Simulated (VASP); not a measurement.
Write the native input for VASP 6.6.1 that does the following.

* Task: dielectric tensor
* Functional: r2SCAN
* Potentials or basis: VASP PAW PBE potentials, release 64 (Hf_pv, O)
* Cutoff: 520 eV
* k mesh: 8 × 8 × 8
* Occupations: gaussian, width 0.01 eV
* Spin: no spin polarisation
* Dipole correction: no
* Further INCAR settings: ALGO = Normal; EDIFF = 1e-08

The structure of HfO2 lies in POSCAR:

```
HfO2
1.0
    0.0000000000      2.6050577889      2.6050577889
    2.6050577889      0.0000000000      2.6050577889
    2.6050577889      2.6050577889      0.0000000000
Hf O
1 2
Direct
    0.0000000000      0.0000000000      0.0000000000
    0.2500000000      0.2500000000      0.2500000000
    0.7500000000      0.7500000000      0.7500000000
```

This cell differs from its parent crystal: strain +3.0%.

The input as run:

INCAR

```
  PREC = Accurate
  ENCUT = 520
  EDIFF = 1E-8
  ISMEAR = 0
  SIGMA = 0.01
  LREAL = False
  LASPH = True
  NELM = 100
  ALGO = Normal
  ISIF = 2
  LWAVE = False
  LCHARG = False
  METAGGA = R2SCAN
  LMIXTAU = True
  LCALCEPS = True
```

KPOINTS

```
regular mesh
0
Gamma
  8 8 8
```

Potentials or basis: VASP PAW PBE potentials, release 64 (Hf_pv, O).

Run with:

```sh
$ cat potpaw_PBE.64/Hf_pv/POTCAR potpaw_PBE.64/O/POTCAR > POTCAR
$ mpirun -np 1 vasp_std > vasp.out
```

It gave:

```yaml
Band_gap_on_the_k_mesh: 4.05 eV
Electronic_dielectric_tensor_diagonal: 4.94
Born_charges_mean_of_the_diagonal: Hf +5.44; O -2.72 e
```

Caveat: the cell differs from its parent crystal (strain +3.0%); spin-orbit coupling is left out, which moves the levels of the heavy elements.

Wall time 89 min on 1 thread of Intel(R) Xeon(R) Platinum 8259CL CPU @ 2.50GHz (Skylake/Cascade Lake) (shared host), peak memory 0.45 GiB.
